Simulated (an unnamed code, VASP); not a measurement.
# LiTaO3: VASP beside the unnamed code

Contents of INCAR:

```
SYSTEM = LiTaO3
PREC = Accurate
ENCUT = 750
EDIFF = 1E-6
ISMEAR = 0
SIGMA = 0.01
LREAL = .FALSE.
LASPH = .TRUE.
NELM = 120
ALGO = Normal
ISIF = 2
LWAVE = .FALSE.
LCHARG = .TRUE.
GGA = PS
LELF = .TRUE.
LVHAR = .TRUE.
NBANDS = 43
GGA_COMPAT = .FALSE.
```

KPOINTS

```
Automatic mesh
0
G
  6 6 6
  0 0 0
```

Contents of POSCAR:

```
LiTaO3
1.0
    2.5769999997      1.4878316419      4.5943333305
   -2.5769999997      1.4878316419      4.5943333305
    0.0000000000     -2.9756632887      4.5943333289
Li Ta O
2 2 6
Direct
    0.7431899967      0.7431899967      0.7431899967
    0.2431899967      0.2431899967      0.2431899967
    1.0014231968      1.0014231968      1.0014231968
    0.5014231968      0.5014231968      0.5014231968
    0.2573039466      0.6313265117      0.8756563481
    0.6313265117      0.8756563481      0.2573039466
    0.8756563481      0.2573039466      0.6313265117
    0.3756563481      0.1313265117      0.7573039466
    0.7573039466      0.3756563481      0.1313265117
    0.1313265117      0.7573039466      0.3756563481
```

Input for the unnamed code:

```yaml
crystal:
  lattice:
    - [2.5769999997, 1.4878316419, 4.5943333305]
    - [-2.5769999997, 1.4878316419, 4.5943333305]
    - [0.0, -2.9756632887, 4.5943333289]
  atoms:
    - { symbol: Li, position: [0.7431899967, 0.7431899967, 0.7431899967] }
    - { symbol: Li, position: [0.2431899967, 0.2431899967, 0.2431899967] }
    - { symbol: Ta, position: [1.0014231968, 1.0014231968, 1.0014231968] }
    - { symbol: Ta, position: [0.5014231968, 0.5014231968, 0.5014231968] }
    - { symbol: O, position: [0.2573039466, 0.6313265117, 0.8756563481] }
    - { symbol: O, position: [0.6313265117, 0.8756563481, 0.2573039466] }
    - { symbol: O, position: [0.8756563481, 0.2573039466, 0.6313265117] }
    - { symbol: O, position: [0.3756563481, 0.1313265117, 0.7573039466] }
    - { symbol: O, position: [0.7573039466, 0.3756563481, 0.1313265117] }
    - { symbol: O, position: [0.1313265117, 0.7573039466, 0.3756563481] }
basis:
  ecutwfc: 420
  xc_grid: 2
kpoints:
  mp_grid: { grid: [6, 6, 6] }
hamiltonian:
  xc: pbesol
  pseudopotentials: { kind: paw, paw: { folder: soft_1 } }
scf:
  occupations: { method: fixed }
output:
  forces: true
  stress: true
  eigenvalues: true
  polarization: {}
```

Change from the starting cell: polar distortion scaled by 0.25.

Alike in both runs: task single point; functional PBEsol; k mesh 6 × 6 × 6; no spin polarisation.

|  | VASP | unnamed code |
| --- | --- | --- |
| version | VASP 6.6.1 | unnamed code |
| potentials or method | VASP PAW PBE potentials, release 64 (Li_sv, Ta_pv, O), cutoff 750 eV | scalar-relativistic, plane waves, PAW |
| occupations | gaussian, width 0.01 eV | fixed |
| valence electrons in the cell | 64 | 68 |

```csv
,VASP,unnamed code,unnamed code less VASP
gap on the k mesh at the Fermi level (eV),3.28,3.33,+0.051
least direct gap on the mesh (eV),3.36,3.41,+0.058
pressure (GPa),0.5,-0.3,-0.82
"traceless stress, the component that is largest in VASP (GPa)",-1.50,-1.44,+0.058
rms of the force components (eV/Å),0.037,0.045,+0.0084
```

VASP's potentials were made for PBE, not for PBEsol, and the unnamed code warns of the same on its side. Atom by atom the forces differ by 0.019 eV/Å (rms over components). VASP's potentials hold 64 valence electrons a cell and the unnamed code's 68, so a difference there can come from the potentials and not from the codes.

Spin-orbit coupling is off throughout.

Cost of the runs:

- unnamed code: 6 s of wall time on 8 threads of an Intel Xeon Platinum 8259CL (Skylake/Cascade Lake), started by `dft run input.yaml --threads 8 --pin off --max-ram 22528MiB --backend cpu --events-out ev --progress --plain --runs-dir out`.

Each run was timed once on a host shared with other jobs, which can slow it. A run may also have computed things that aren't shown. The unnamed code was a development build.
